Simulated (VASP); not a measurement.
Wanted: the native input for a VASP 6.6.1 run.

| Property | Result |
| --- | --- |
| Task | single point |
| Functional | PBEsol |
| Potentials or basis | VASP PAW PBE potentials, release 64 (Sn_d, Se) |
| Cutoff | 520 eV |
| k mesh | 12 × 12 × 6 |
| Occupations | gaussian, width 0.05 eV |
| Spin | no spin polarisation |
| Dipole correction | no |
| Further INCAR settings | ALGO = Normal; EDIFF = 1e-06; NBANDS = 20 |

The structure of SnSe2 lies in POSCAR:

```
SnSe2
1.0
    3.8109987816      0.0000000000      0.0000000000
   -1.9054993908      3.3004217586      0.0000000000
    0.0000000000      0.0000000000      6.1370000000
Sn Se
1 2
Direct
    0.0000000000      0.0000000000      0.0000000000
    0.1758942906      0.6666666667      0.2500000000
    0.6666666667      0.3333333333      0.7500000000
```

This cell differs from its parent crystal: atom 2 (Se) moved by (-0.600, +0.000) A along x and z.

One way to write it, as run:

INCAR

```
PREC = Accurate
ENCUT = 520
EDIFF = 1E-6
ISMEAR = 0
SIGMA = 0.05
LREAL = False
LASPH = True
NELM = 100
ALGO = Normal
ISIF = 2
LWAVE = False
LCHARG = False
GGA = PS
NBANDS = 20
```

KPOINTS

```
Automatic mesh
0
Gamma
  12 12 6
```

Potentials or basis: VASP PAW PBE potentials, release 64 (Sn_d, Se).

The run is started by

```console
$ cat potpaw_PBE.64/Sn_d/POTCAR potpaw_PBE.64/Se/POTCAR > POTCAR
$ mpirun -np 1 vasp_std > vasp.out
```

Results of the run:

The pressure is 7.3 GPa and the largest force is 4.117 eV/Å. The band gap on the k mesh is zero (bands 13 and 14 overlap by 0.04 eV).

Caveat: the cell differs from its parent crystal (atom 2 (Se) moved by (-0.600, +0.000) A along x and z); the stress differs along the axes, from 5 to 12 GPa; semilocal functionals underestimate gaps, and a narrow one can read as zero; the PAW data sets were made with another functional, which shifts forces and pressure a little; spin-orbit coupling is left out, which moves the levels of the heavy elements.

Wall time 3 min on 1 thread of Intel(R) Xeon(R) 6975P-C (Granite Rapids), on a shared host, peak memory 0.69 GiB.
